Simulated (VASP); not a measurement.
A run of VASP 6.6.1 is set up as follows.

File INCAR:

```
SYSTEM = GeIrPd3
  PREC = Accurate
  ENCUT = 500
  EDIFF = 1E-6
  ISMEAR = 0
  SIGMA = 0.2
  LREAL = .False.
  LASPH = .True.
  NELM = 120
  ALGO = Normal
  ISIF = 2
  LWAVE = .False.
  LCHARG = .False.
  GGA = PE
  NBANDS = 34
  GGA_COMPAT = .False.
```

The input KPOINTS:

```
regular mesh
0
Gamma
  4 4 4
  0 0 0
```

POSCAR

```
GeIrPd3
1.0
    4.8289471411      0.0000000000      0.0000000000
    0.0000000000      4.8289471411      0.0000000000
    0.0000000000      0.0000000000      4.8289471411
Ge Pd Ir
1 3 1
Direct
    0.5000000000      0.5000000000      0.5000000000
    0.5000000000      0.0000000000      0.0000000000
    0.0000000000      0.5000000000      0.0000000000
    0.0000000000      0.0000000000      0.5000000000
    0.0000000000      0.0000000000      0.0000000000
```

Potentials or basis: VASP PAW PBE potentials, release 64 (Ge_d, Pd, Ir).

Run with:

```console
$ cat potpaw_PBE.64/Ge_d/POTCAR potpaw_PBE.64/Pd/POTCAR potpaw_PBE.64/Ir/POTCAR > POTCAR
$ mpirun -np 1 vasp_std > vasp.out
```

Problem. What does it give for the pressure?

Solution. 0.0 GPa.

Problem. Estimate the band gap on the k mesh.

Solution. Zero (an odd number of electrons rules out a gap without spin polarisation).

Caveat: spin-orbit coupling is left out, which moves the levels of the heavy elements.

The PBE single point behind this (5 atoms in its input) took 35 s (wall time) on one MPI rank of Intel Xeon (Emerald Rapids). The host was shared, so the time is rough.
